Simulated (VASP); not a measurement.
# KH2Cl3 (Cmmm) in VASP: a series of runs, part 2 of 2

VASP 6.6.1. Earlier steps stand in the parts before.

**5. Single point, PBE**

This run uses another cell than the first one, of 20.24 Å³/atom.

INCAR

```
SYSTEM = KH2Cl3
PREC = Accurate
ENCUT = 500
EDIFF = 1E-6
ISMEAR = 0
SIGMA = 0.15
LREAL = .FALSE.
LASPH = .TRUE.
NELM = 120
ALGO = Normal
ISIF = 2
LWAVE = .FALSE.
LCHARG = .FALSE.
GGA = PE
NBANDS = 25
GGA_COMPAT = .FALSE.
```

KPOINTS

```
Automatic mesh
0
G
  2 2 3
  0 0 0
```

POSCAR

```
KH2Cl3
1.0
    2.4809779718     -7.2112850847      0.0000000000
    2.4809779718      7.2112850847      0.0000000000
    0.0000000000      0.0000000000      3.3932420829
K H Cl
1 2 3
Direct
    0.5000000000      0.5000000000      0.0000000000
    0.0000000000      0.5000000000      0.5000000000
    0.5000000000      0.0000000000      0.5000000000
    0.2506769617      0.7493230383      0.0000000000
    0.7493230383      0.2506769617      0.0000000000
    0.0000000000      0.0000000000      0.5000000000
```

Command:

```sh
cat potpaw_PBE.64/K_sv/POTCAR potpaw_PBE.64/H/POTCAR potpaw_PBE.64/Cl/POTCAR > POTCAR
mpirun -np 1 vasp_std > vasp.out
```

It took 30 s on 1 thread of Intel Xeon 8481C, shared host; peak memory 0.28 GiB.

It converged, with:

* Free energy: -13.8759 eV
* Pressure: 0.1 GPa
* Largest force: 0.016 eV/Å
* Band gap on the k mesh: 0.31 eV (least direct gap 0.44 eV)

Forces on the atoms (eV/Å):
```
K    0.000  0.000  0.000
H    0.000  0.000  0.000
H    0.000  0.000  0.000
Cl   0.000 -0.016  0.000
Cl   0.000  0.016  0.000
Cl   0.000  0.000  0.000
```

Stress tensor (GPa, compression positive):
```
-0.05  0.00  0.00
 0.00  0.32  0.00
 0.00  0.00  0.01
```

Levels at points of the mesh, in eV from the valence-band top:
```tsv
k point	band 13	band 14	band 15	band 16	band 17	band 18	band 19	band 20
(0.00, 0.00, 0.00)	-1.44	-1.43	-1.30	0.00	0.62	2.04	3.87	5.79
(0.50, 0.00, 0.00)	-3.36	-2.15	-1.42	-0.13	0.31	0.34	5.45	6.14
(0.50, 0.50, 0.00)	-1.67	-1.44	-1.14	0.00	0.62	2.05	4.45	5.49
```

Caveat: the k points lie up to 0.67 Å⁻¹ apart; semilocal functionals underestimate gaps, and a narrow one can read as zero. A k mesh can miss the band edges.

**6. Relaxation of cell and atoms, PBE**

This run uses another cell than the first one, of 24.32 Å³/atom.

INCAR

```
ALGO = Normal
EDIFF = 1E-7
EDIFFG = -0.08
ENCUT = 500
GGA = PE
GGA_COMPAT = False
IBRION = 2
ISIF = 3
ISMEAR = 0
LASPH = True
LCHARG = False
LREAL = False
LWAVE = False
NELM = 120
NELMIN = 4
NSW = 36
PREC = Accurate
SIGMA = 0.15
```

KPOINTS

```
k-points
0
Gamma
  3 3 3
```

POSCAR

```
KH2Cl3
1.0
    2.8924200000     -5.2247479900      0.0000000000
    2.8924200000      5.2247479900      0.0000000000
    0.0000000000      0.0000000000      4.8275211300
K H Cl
1 2 3
Direct
    0.0000000000      0.0000000000      0.0000000000
    0.5000000000      0.0000000000      0.5000000000
    0.0000000000      0.5000000000      0.5000000000
    0.5000000000      0.5000000000      0.5000000000
    0.6678789900      0.3321210100      0.0000000000
    0.3321210100      0.6678789900      0.0000000000
```

Potentials or basis: VASP PAW PBE potentials, release 64 (K_sv, H, Cl).

Command:

```sh
cat potpaw_PBE.64/K_sv/POTCAR potpaw_PBE.64/H/POTCAR potpaw_PBE.64/Cl/POTCAR > POTCAR
mpirun -np 1 vasp_std > vasp.out
```

OUTCAR:

```text
EDIFF = 1E-7
   EDIFFG = -0.08
   ENCUT = 500
   GGA = PE
   IBRION = 2
   ISIF = 3
   ISMEAR = 0
   LASPH = True
   LREAL = False
   NELM = 120
   NELMIN = 4
   NSW = 36
   PREC = Accurate

 ion  position               nearest neighbor table
   1  0.000  0.000  0.000-
   2  0.500  0.000  0.500-
   3  0.000  0.500  0.500-
   4  0.500  0.500  0.500-
   5  0.668  0.332  0.000-
   6  0.332  0.668  0.000-

  LATTYP: Found a base centered orthorhombic cell.
 ALAT       =     5.7848400000
 B/A-ratio  =     1.8063586858
 C/A-ratio  =     0.8345124723

  Lattice vectors:

 A1 = (   2.8924200000,  -5.2247479900,   0.0000000000)
 A2 = (   2.8924200000,   5.2247479900,   0.0000000000)
 A3 = (   0.0000000000,   0.0000000000,   4.8275211300)

Analysis of symmetry for initial positions (statically):
=====================================================================
 Subroutine PRICEL returns:
 Original cell was already a primitive cell.

 Routine SETGRP: Setting up the symmetry group for a
 base centered orthorhombic supercell.

 Subroutine GETGRP returns: Found  8 space group operations
 (whereof  8 operations were pure point group operations)
 out of a pool of  8 trial point group operations.

The static configuration has the point symmetry D_2h.

Analysis of symmetry for dynamics (positions and initial velocities):
=====================================================================
 Subroutine PRICEL returns:
 Original cell was already a primitive cell.

 Routine SETGRP: Setting up the symmetry group for a
 base centered orthorhombic supercell.

 Subroutine GETGRP returns: Found  8 space group operations
 (whereof  8 operations were pure point group operations)
 out of a pool of  8 trial point group operations.

The dynamic configuration has the point symmetry D_2h.

 Subroutine INISYM returns: Found  8 space group operations
 (whereof  8 operations are pure point group operations),
 and found     1 'primitive' translations

----------------------------------------------------------------------------------------

                                     Primitive cell

  volume of cell :     145.9086

  direct lattice vectors                    reciprocal lattice vectors
     2.892420000 -5.224747990  0.000000000     0.172865628 -0.095698396  0.000000000
     2.892420000  5.224747990  0.000000000     0.172865628  0.095698396  0.000000000
     0.000000000  0.000000000  4.827521130     0.000000000  0.000000000  0.207145650

  length of vectors
     5.971941478  5.971941478  4.827521130     0.197587217  0.197587217  0.207145650

  position of ions in fractional coordinates (direct lattice)
     0.000000000  0.000000000  0.000000000
     0.500000000  0.000000000  0.500000000
     0.000000000  0.500000000  0.500000000
     0.500000000  0.500000000  0.500000000
     0.667878990  0.332121010  0.000000000
     0.332121010  0.667878990  0.000000000

  ion indices of the primitive-cell ions
   primitive index   ion index
                 1           1
                 2           2
                 3           3
                 4           4
                 5           5
                 6           6

----------------------------------------------------------------------------------------

 KPOINTS: k-points

Automatic generation of k-mesh.
 Grid dimensions read from file:
 generate k-points for:    3    3    3

 Generating k-lattice:

  Cartesian coordinates                     Fractional coordinates (reciprocal lattice)
     0.057621876 -0.031899465  0.000000000     0.333333333  0.000000000  0.000000000
     0.057621876  0.031899465  0.000000000     0.000000000  0.333333333  0.000000000
     0.000000000  0.000000000  0.069048550     0.000000000  0.000000000  0.333333333

  Length of vectors
     0.065862406  0.065862406  0.069048550

  Shift w.r.t. Gamma in fractional coordinates (k-lattice)
     0.000000000  0.000000000  0.000000000

 Subroutine IBZKPT returns following result:
 ===========================================

 Found      8 irreducible k-points:

 Following reciprocal coordinates:
            Coordinates               Weight
  0.000000  0.000000  0.000000      1.000000
  0.333333 -0.000000  0.000000      4.000000
  0.333333  0.333333  0.000000      2.000000
 -0.333333  0.333333  0.000000      2.000000
  0.000000  0.000000  0.333333      2.000000
  0.333333 -0.000000  0.333333      8.000000
  0.333333  0.333333  0.333333      4.000000
 -0.333333  0.333333  0.333333      4.000000
   k-points           NKPTS =      8   k-points in BZ     NKDIM =      8   number of bands    NBANDS=     20
   number of dos      NEDOS =    301   number of ions     NIONS =      6
   total plane-waves  NPLWV =  82944
   dimension x,y,z NGX =    48 NGY =   48 NGZ =   36
   dimension x,y,z NGXF=    96 NGYF=   96 NGZF=   72
   ions per type =               1   2   3
   NGX,Y,Z   is equivalent  to a cutoff of  13.36, 13.36, 12.40 a.u.
   NGXF,Y,Z  is equivalent  to a cutoff of  26.72, 26.72, 24.79 a.u.
 SYSTEM =  unknown system
   PREC   = accura    normal or accurate (medium, high low for compatibility)
   ISTART =      0    job   : 0-new  1-cont  2-samecut
   ICHARG =      2    charge: 1-file 2-atom 10-const
   ISPIN  =      1    spin polarized calculation?
   LNONCOLLINEAR =      F non collinear calculations
   LSORBIT =      F    spin-orbit coupling
   LASPH  =      T    aspherical Exc in radial PAW
   ENCUT  =  500.0 eV  36.75 Ry    6.06 a.u.  10.89 10.89  8.80*2*pi/ulx,y,z
   NELM   =    120;   NELMIN=  4; NELMDL= -5     # of ELM steps
   EDIFF  = 0.1E-06   stopping-criterion for ELM
   LREAL  =      F    real-space projection
   EDIFFG = -.8E-01   stopping-criterion for IOM
   NSW    =     36    number of steps for IOM
   IBRION =      2    ionic relax: 0-MD 1-quasi-New 2-CG
   NFREE  =      1    steps in history (QN), initial steepest desc. (CG)
   ISIF   =      3    stress and relaxation
   ISYM   =      2    0-nonsym 1-usesym 2-fastsym
   POTIM  = 0.5000    time-step for ionic-motion
   TEBEG  =    0.0;   TEEND  =   0.0 temperature during run
   PSTRESS=    0.0 pullay stress
   NELECT =      32.0000    total number of electrons
   NUPDOWN=      -1.0000    fix difference up-down
   EMIN   =  10.00;   EMAX   =-10.00  energy-range for DOS
   EFERMI =   0.00;   METHOD = LEGACY
   ISMEAR =     0;   SIGMA  =   0.15  broadening in eV -4-tet -1-fermi 0-gaus
   EFERMI_NEDOS =   21; number of points for ismear=-14 and -15
   IALGO  =     38    algorithm
   IMIX   =      4    mixing-type and parameters
     AMIX     =   0.40;   BMIX     =  1.00
     AMIX_MAG =   1.60;   BMIX_MAG =  1.00
  volume/ion in A,a.u.               =      24.32       164.11
  Fermi-wavevector in a.u.,A,eV,Ry     =   0.987259  1.865649 13.261337  0.974681
  Thomas-Fermi vector in A             =   2.118700
   LORBIT       =      0    0 simple, 1 ext, 2 COOP (PROOUT), +10 PAW based schemes
   GGA     = PE    functional components
   LHFCALC =     F    Hartree Fock is set to
   AEXX    =    0.0000 exact exchange contribution
   IVDW    =     0    specifies the selected vdW correction
   LEPSILON=     F    determine dielectric tensor
   LRPA    =     F    only Hartree local field effects (RPA)
 conjugate gradient relaxation of ions
 non-spin polarized calculation
 Gauss-broadening in eV      SIGMA  =   0.15
  energy-cutoff  :      500.00
  volume of cell :      145.91
 maximum number of plane-waves:      3713
 NGX is ok and might be reduce to    48

--------------------------------------- Ionic step        1  -------------------------------------------

 number of electron      32.0000000 magnetization

 Free energy of the ion-electron system (eV)
  ---------------------------------------------------
  ext. energy  EPLUGINS =         0.00000000
  ---------------------------------------------------
  free energy    TOTEN  =       -10.65575764 eV

  energy without entropy =      -10.59259326  energy(sigma->0) =      -10.62417545

------------------------ aborting loop because EDIFF is reached ----------------------------------------

  FORCE on cell =-STRESS in cart. coord.  units (eV):
  Direction    XX          YY          ZZ          XY          YZ          ZX
  --------------------------------------------------------------------------------------
  -------------------------------------------------------------------------------------
  Total       -2.8302775     -0.9922244     -2.9563515     -0.0000000      0.0000000      0.0000000
  in kB      -31.0784051    -10.8953100    -32.4627840     -0.0000000      0.0000000      0.0000000
  external PRESSURE =     -24.8121663 kB  Pullay stress =       0.0000000 kB
[... 486 lines left out ...]
     19       9.4580      0.00000
     20      10.7386      0.00000

[... ionic steps 4 to 16 ...]

--------------------------------------- Ionic step       17  -------------------------------------------

 number of electron      32.0000001 magnetization

------------------------ aborting loop because EDIFF is reached ----------------------------------------
[... 75 lines left out ...]
--------------------------------------- Ionic step       19  -------------------------------------------

 number of electron      31.9999994 magnetization

 Free energy of the ion-electron system (eV)
  ---------------------------------------------------
  ext. energy  EPLUGINS =         0.00000000
  ---------------------------------------------------
  free energy    TOTEN  =       -13.26123111 eV

  energy without entropy =      -13.21833106  energy(sigma->0) =      -13.23978109

 E-fermi :   0.4046     XC(G=0):  -7.8042

 val. band max:        0.3909196395   @ k =  -0.3333   0.3333   0.0000
 cond. band min:       0.4131725621   @ k =  -0.3333   0.3333   0.3333
 fundamental gap:      0.0222529226
 Fermi energy:         0.4046391917
[... 215 lines left out ...]
  FREE ENERGIE OF THE ION-ELECTRON SYSTEM (eV)
  ---------------------------------------------------
  free  energy   TOTEN  =       -13.2612311101 eV

  energy  without entropy=      -13.2183310606  energy(sigma->0) =      -13.23978109

 reached required accuracy - stopping structural energy minimisation
```

Run time: 10 min. Hardware: 1 thread of Intel Xeon 8481C, shared host; peak memory 0.3 GiB.

Results:

* Free energy: -13.2612 eV
* Relaxed volume: 21.25 Å³/atom
* Relaxed cell: a = 8.122 Å, b = 8.122 Å, c = 3.160 Å, α = 90.00°, β = 90.00°, γ = 142.30°
* Space group after relaxing (to 0.1 Å): Cmmm (No. 65)
* Energy gained by relaxing: 434.2 meV/atom
* Ionic steps: 19
* Pressure after relaxing: 0.2 GPa
* Largest force after relaxing: 0.076 eV/Å
* Band gap on the k mesh: 0.02 eV (least direct gap 0.66 eV)

Forces on the atoms (eV/Å):
```
K    0.000  0.000  0.000
H    0.000  0.000  0.000
H    0.000  0.000  0.000
Cl   0.000  0.000  0.000
Cl   0.000 -0.076  0.000
Cl   0.000  0.076  0.000
```

Step by step:
```
step  energy change (eV)  largest force (eV/Å)  pressure (GPa)  volume (Å³)
   1              0.0000                0.2972           -2.48       145.91
   2             -0.1409                0.3329           -1.96       138.09
   3             -0.3462                0.3645           -0.05       122.22
   4              0.0621                0.3417           10.19        93.96
   5             -0.3705                0.3719            0.90       117.36
   6             -0.5244                0.3437            1.36       114.46
   7             -1.0346                0.4498            3.82       105.02
   8             -0.2380                0.9184           23.18        83.49
   9             -1.2597                0.2022            6.22        99.43
  10             -1.2183                0.1695           10.61        93.35
  11             -1.2794                0.0163            8.53        95.89
  12             -1.3414                0.0970            8.68        95.98
  13             -1.4745                0.3528            9.40        96.10
  14             -1.5091                0.8349           12.43        95.60
  15             -1.8272                0.7595           10.49        99.81
  16             -2.1849                0.1913            6.45       112.25
  17             -2.4052                0.1053            4.20       116.62
  18             -2.5974                0.0469            0.83       125.44
  19             -2.6055                0.0761            0.23       127.49
```

Final structure:
```yaml
crystal:
  lattice:
    - [2.62424, -7.68666, 0.00000]
    - [2.62424, 7.68666, 0.00000]
    - [0.00000, 0.00000, 3.16010]
  atoms:
    - { symbol: K, position: [0.00000, 0.00000, 0.00000] }
    - { symbol: H, position: [0.50000, 0.00000, 0.50000] }
    - { symbol: H, position: [0.00000, 0.50000, 0.50000] }
    - { symbol: Cl, position: [0.50000, 0.50000, 0.50000] }
    - { symbol: Cl, position: [0.70621, 0.29379, 0.00000] }
    - { symbol: Cl, position: [0.29379, 0.70621, 0.00000] }
```

Levels at points of the mesh, in eV from the valence-band top:
```csv
k point,band 12,band 13,band 14,band 15,band 16,band 17,band 18,band 19,band 20
"(0.00, 0.00, 0.00)",-1.40,-1.22,-1.14,-0.65,-0.01,0.65,3.43,3.68,5.69
```

Caveat: the k points lie up to 0.66 Å⁻¹ apart in the final cell; semilocal functionals underestimate gaps, and a narrow one can read as zero; a cell axis changed by over 15 % at a fixed basis, so the end point is rough; the relaxation stopped at a loose force limit of 0.08 eV/Å, so its end isn't a converged minimum.

**7. Summary**

| task | cell | k mesh | gap on the mesh (eV) | pressure (GPa) | relaxed volume (Å³/atom) | largest force (eV/Å) |
| --- | --- | --- | --- | --- | --- | --- |
| single point | a = 5.804, b = 5.804, c = 3.590 Å, angles 90.0, 90.0, 108.5°, 6 atoms, atomic positions A | 2 × 2 × 4 | 0.06 | 0.1 | - | 0.09 |
| single point | a = 7.305, b = 7.305, c = 3.252 Å, angles 90.0, 90.0, 136.3°, 6 atoms, atomic positions B | 3 × 3 × 3 | 0.04 | 0.1 | - | 0.01 |
| relaxation of cell and atoms | relaxed from a = 6.168, b = 6.168, c = 3.367 Å, angles 90.0, 90.0, 113.5°, 6 atoms, atomic positions C | 2 × 2 × 4 | 0.01 | 0.0 | 19.19 | 0.04 |
| single point | a = 7.626, b = 7.626, c = 3.393 Å, angles 90.0, 90.0, 142.0°, 6 atoms, atomic positions D | 2 × 2 × 3 | 0.31 | 0.1 | - | 0.02 |
| relaxation of cell and atoms | relaxed from a = 5.972, b = 5.972, c = 4.828 Å, angles 90.0, 90.0, 122.1°, 6 atoms, atomic positions E | 3 × 3 × 3 | 0.02 | 0.2 | 21.25 | 0.08 |

Alike in all rows: level PBE; potentials or basis VASP PAW PBE potentials, release 64 (K_sv, H, Cl); no spin polarisation; cutoff (eV) 500; smearing gaussian 0.15 eV.

Caveats: all runs use coarse meshes; semilocal functionals underestimate gaps, and a narrow one can read as zero; the smearing spreads over this small gap (at least some runs); the relaxation stopped at a loose force limit of 0.08 eV/Å, so its end isn't a converged minimum (at least some runs); a cell axis changed by over 15 % at a fixed basis, so the end point is rough (at least some runs).

Absolute energies hang on the potentials; compare differences alone.

The gap in the log of VASP goes by the Fermi energy; the results here count the filled bands.